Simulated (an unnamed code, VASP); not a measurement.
## Two plane-wave programs on Ti18Si

```
Ti Si
1.0
     5.57070    0.00000    0.00000
     0.00000    7.78471    0.00000
     0.00000    0.00000   21.52001
Ti Si
18 1
Direct
  0.00000 0.50000 0.18587
  0.50000 0.50000 0.18587
  0.25000 0.16667 0.18587
  0.75000 0.16667 0.18587
  0.25000 0.83333 0.18587
  0.75000 0.83333 0.18587
  0.00000 0.00000 0.28877
  0.50000 0.00000 0.28877
  0.25000 0.66726 0.28810
  0.75000 0.66726 0.28810
  0.25000 0.33274 0.28810
  0.75000 0.33274 0.28810
  0.00000 0.50000 0.38852
  0.50000 0.50000 0.38852
  0.25000 0.16670 0.39126
  0.75000 0.16670 0.39126
  0.25000 0.83330 0.39126
  0.75000 0.83330 0.39126
  0.37500 0.16670 0.53532
```

Alike in both runs: task single point; functional PBE; dispersion D3(BJ); k mesh 5 × 4 × 1; occupations gaussian, width 0.1 eV; no spin polarisation.

|  | VASP | unnamed code |
| --- | --- | --- |
| version | VASP 6.6.1 | unnamed code |
| potentials or method | VASP PAW PBE potentials, release 64 (Ti_sv, Si) | scalar-relativistic, plane waves, PAW |
| plane-wave cutoff (eV) | 450 | 420 |
| valence electrons in the cell | 220 | 220 |

|  | VASP | unnamed code | unnamed code less VASP |
| --- | --- | --- | --- |
| gap on the k mesh at the Fermi level (eV) | none | none | - |
| rms of the force components (eV/Å) | 0.396 | 0.396 | 0.0000 |

Atom by atom the forces differ by 0.005 eV/Å (rms over components). A gap of «none» marks a metal or a gap that the smearing closes. The unnamed code's warnings: vacuum below fermi.

Cost of the runs:

|  | VASP | unnamed code |
| --- | --- | --- |
| wall time | not given | 105 s |
| run on | 4 cores (one MPI rank each) | 4 threads |
| processor | Intel Xeon 6975P-C (Granite Rapids) | Arm Neoverse V1 |
| launch command | `mpirun -np 4 vasp_std > vasp.out` | `dft run input.yaml --threads 4 --pin off --max-ram 12288MiB --backend cpu --events-out ev --progress --plain --runs-dir out` |

Each run was timed once on a shared host, so it is rough. A time includes anything else that the run computed. The unnamed code was a development build.
